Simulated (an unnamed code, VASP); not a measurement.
Cd3SeS2: VASP beside the unnamed code

Contents of INCAR:

```
SYSTEM = Cd3SeS2
PREC = Accurate
ENCUT = 600
EDIFF = 1E-6
ISMEAR = 0
SIGMA = 0.1
LREAL = .FALSE.
LASPH = .TRUE.
NELM = 60
ALGO = Normal
ISIF = 3
LWAVE = .FALSE.
LCHARG = .FALSE.
GGA = PE
IBRION = 2
NSW = 100
EDIFFG = -0.01
```

The input KPOINTS:

```
Automatic mesh
0
G
  10 10 4
  0 0 0
```

File POSCAR:

```
Cd3SeS2
1.0
    4.1755188371      0.0000000000      0.0000000000
    0.0000000000      4.1755188371      0.0000000000
    0.0000000000      0.0000000000     10.7895166810
Cd Se S
3 1 2
Direct
    0.5000000000      0.5000000000      0.0000000000
    0.0000000000      0.0000000000      0.0000000000
    0.5000000000      0.5000000000      0.5000000000
    0.0000000000      0.0000000000      0.5000000000
    0.0000000000      0.5000000000      0.1436590985
    0.5000000000      0.0000000000      0.8563409015
```

Input for the unnamed code:

```yaml
crystal:
  lattice:
    - [4.1755188371, 0.0, 0.0]
    - [0.0, 4.1755188371, 0.0]
    - [0.0, 0.0, 10.789516681]
  atoms:
    - { symbol: Cd, position: [0.5, 0.5, 0.0] }
    - { symbol: Cd, position: [0.0, 0.0, 0.0] }
    - { symbol: Cd, position: [0.5, 0.5, 0.5] }
    - { symbol: Se, position: [0.0, 0.0, 0.5] }
    - { symbol: S, position: [0.0, 0.5, 0.1436590985] }
    - { symbol: S, position: [0.5, 0.0, 0.8563409015] }
basis:
  ecutwfc: 420
kpoints:
  mp_grid: { grid: [10, 10, 4] }
hamiltonian:
  xc: pbe
scf:
  occupations: { method: gaussian, width: 0.1 }
output:
  forces: true
  stress: true
  eigenvalues: true
  write_density: true
  write_potential: true
  elf: true
  volumetric_format: npy
relax:
  adjacent_minimum: "off"
  f_tol: 0.01
  max_steps: 80
  cell: { stress_tol: 0.05 }
```

Change from the starting cell: species swapped into the Li3MnAs2 type (P-4m2, No. 115).

Alike in both runs: task relaxation of cell and atoms; functional PBE; k mesh 10 × 10 × 4; occupations gaussian, width 0.1 eV; no spin polarisation.

|  | VASP | unnamed code |
| --- | --- | --- |
| version | VASP 6.6.1 | unnamed code |
| potentials or method | VASP PAW PBE potentials, release 64 (Cd, Se, S) | scalar-relativistic, plane waves, PAW |
| plane-wave cutoff (eV) | 600 | 420 |
| valence electrons in the cell | 54 | 88 |

|  | VASP | unnamed code | unnamed code less VASP |
| --- | --- | --- | --- |
| gap on the k mesh at the Fermi level, each at its own relaxed structure (eV) | none | none | - |
| relaxed volume (Å³/atom) | 31.40 | 31.24 | -0.153 |
| relaxed length of the cell vector where the two differ most in proportion (Å) | 4.174 | 4.166 | -0.0078 |

A gap of «none» marks a metal or a gap that the smearing closes. VASP's potentials hold 54 valence electrons a cell and the unnamed code's 88, so a difference there can come from the potentials and not from the codes.

Time and hardware:

- unnamed code: 165 s of wall time on 1 thread of an Intel Xeon at 2.7 GHz, started by `dft run input.yaml --threads 1 --pin off --max-ram 2560MiB --backend cpu --events-out ev --progress --plain --runs-dir out`.

Each run was timed once on a host shared with other jobs, which can slow it. The unnamed code's time covers its whole relaxation, of 3 steps. The unnamed code was a development build.
